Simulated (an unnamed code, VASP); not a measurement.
Two plane-wave programs on Zr3W4Se

```
Zr W Se
1.0
     3.85034    0.00000    0.00000
     0.00000    3.85034    0.00000
     0.00000    0.00000    9.95517
Zr W Se
3 4 1
Direct
  0.00000 0.00000 0.75134
  0.50000 0.50000 0.25770
  0.50000 0.50000 0.75738
  0.50000 0.00000 0.00036
  0.50000 0.00000 0.50791
  0.00000 0.50000 0.00036
  0.00000 0.50000 0.50791
  0.00000 0.00000 0.21704
```

Change from the starting cell: species swapped into the Fe4Te3Se type (P4mm, No. 99).

Alike in both runs: functional PBE; k mesh 5 × 5 × 2; occupations gaussian, width 0.2 eV; no spin polarisation.

The unnamed code relaxed the structure, and its values are those at the end. VASP's run is a single point on that final structure, the one shown.

|  | VASP | unnamed code |
| --- | --- | --- |
| version | VASP 6.6.1 | unnamed code |
| potentials or method | VASP PAW PBE potentials, release 64 (Zr_sv, W_sv, Se) | scalar-relativistic, plane waves, PAW |
| plane-wave cutoff (eV) | 520 | 420 |
| valence electrons in the cell | 98 | 108 |

|  | VASP | unnamed code | unnamed code less VASP |
| --- | --- | --- | --- |
| gap on the k mesh at the Fermi level (eV) | none | none | - |
| pressure (GPa) | 0.0 | -0.2 | -0.20 |
| rms of the force components (eV/Å) | 0.014 | 0.013 | -0.0010 |

A gap of «none» marks a metal or a gap that the smearing closes. With one functional, cell and mesh, what is left measures potentials, basis and numerics. VASP's potentials hold 98 valence electrons a cell and the unnamed code's 108, so a difference there can come from the potentials and not from the codes.

Neither program's run includes spin-orbit coupling.

How long it took:

- unnamed code: 101 s of wall time on 1 thread of an Intel Xeon 6975P-C (Granite Rapids), started by `dft run input.yaml --threads 1 --pin off --max-ram 2560MiB --backend cpu --events-out ev --progress --plain --runs-dir out`.

Each time is that of a single run on a host shared with other jobs, which can slow it. The unnamed code's time covers its whole relaxation, of 12 steps. The unnamed code was a development build.
